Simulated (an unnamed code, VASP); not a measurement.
**LiNbO3 in VASP and in the unnamed code**

```
Li Nb O
1.0
     2.55060    1.47259    4.36857
    -2.55060    1.47259    4.36857
     0.00000   -2.94518    4.36857
Li Nb O
2 2 6
Direct
  0.25000 0.25000 0.25000
  0.75000 0.75000 0.75000
  0.00000 0.00000 0.00000
  0.50000 0.50000 0.50000
  0.13034 0.36966 0.75000
  0.75000 0.13034 0.36966
  0.36966 0.75000 0.13034
  0.86966 0.63034 0.25000
  0.25000 0.86966 0.63034
  0.63034 0.25000 0.86966
```

Alike in both runs: task single point; functional PBE; k mesh 6 × 6 × 6; occupations gaussian, width 0.05 eV; no spin polarisation.

|  | VASP | unnamed code |
| --- | --- | --- |
| version | VASP 6.6.1 | unnamed code |
| potentials or method | VASP PAW PBE potentials, release 64 (Li_sv, Nb_sv, O) | scalar-relativistic, plane waves, PAW |
| plane-wave cutoff (eV) | 520 | 520 |
| valence electrons in the cell | 68 | 68 |

The unnamed code gave:

| Property | Result |
| --- | --- |
| gap on the k mesh at the Fermi level (eV) | 2.83 |
| least direct gap on the mesh (eV) | 2.90 |
| rms of the force components (eV/Å) | 0.365 |

Problem. Which values does VASP return?

Solution. gap on the k mesh at the Fermi level (eV): 2.82; least direct gap on the mesh (eV): 2.88; rms of the force components (eV/Å): 0.350.

Atom by atom the forces differ by 0.015 eV/Å (rms over components).

Noted on VASP's run: the cutoff is under 1.25 times that of the potentials, so the pressure is a little rough.

Time and hardware:

|  | VASP | unnamed code |
| --- | --- | --- |
| wall time | not given | 15 s |
| run on | 1 core | 2 threads |
| processor | Intel Xeon 6975P-C (Granite Rapids) | Arm Neoverse N1 |
| launch command | `mpirun -np 1 vasp_std > vasp.out` | `dft run input.yaml --threads 2 --pin off --max-ram 4096MiB --backend cpu --events-out ev --progress --plain --runs-dir out` |

Each run was timed once on a host shared with other jobs, which can slow it. A run may also have computed things that aren't shown. The unnamed code was a development build.
